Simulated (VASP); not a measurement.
A run of VASP 6.6.1 is set up as follows.

The input INCAR:

```
SYSTEM = CdF2
PREC = Accurate ; ENCUT = 600
EDIFF = 1E-8 ; ISMEAR = 0
SIGMA = 0.01 ; LREAL = .FALSE.
LASPH = .TRUE. ; NELM = 120
ALGO = Normal ; ISIF = 2
LWAVE = .FALSE. ; LCHARG = .TRUE.
GGA = PE ; NBANDS = 20
IBRION = 8 ; NSW = 1
LEPSILON = .TRUE. ; GGA_COMPAT = .FALSE.
```

KPOINTS

```
Automatic mesh
0
G
  8 8 8
  0 0 0
```

File POSCAR:

```
CdF2
1.0
    0.0000000000      2.7407380295      2.7407380295
    2.7407380295      0.0000000000      2.7407380295
    2.7407380295      2.7407380295      0.0000000000
Cd F
1 2
Direct
    0.0000000000      0.0000000000      0.0000000000
    0.2500000000      0.2500000000      0.2500000000
    0.7500000000      0.7500000000      0.7500000000
```

Potentials or basis: VASP PAW PBE potentials, release 64 (Cd, F).

Run with:

```sh
$ cat potpaw_PBE.64/Cd/POTCAR potpaw_PBE.64/F/POTCAR > POTCAR
$ mpirun -np 1 vasp_std > vasp.out
```

Problem. Estimate the electronic dielectric tensor (diagonal).

Solution. 2.82.

Problem. Estimate the Born charges (mean of the diagonal).

Solution. Cd +2.45; F -1.23 e.

Problem. Estimate the highest phonon frequency at Γ, LO-TO splitting left out.

Solution. 289 cm⁻¹.

Electronic dielectric tensor:
```
2.82 0.00 0.00
0.00 2.82 0.00
0.00 0.00 2.82
```

Cost: the PBE phonon run behind this took 3.1 min of wall time on one MPI rank of Intel Xeon 8481C. The host was shared with other jobs.
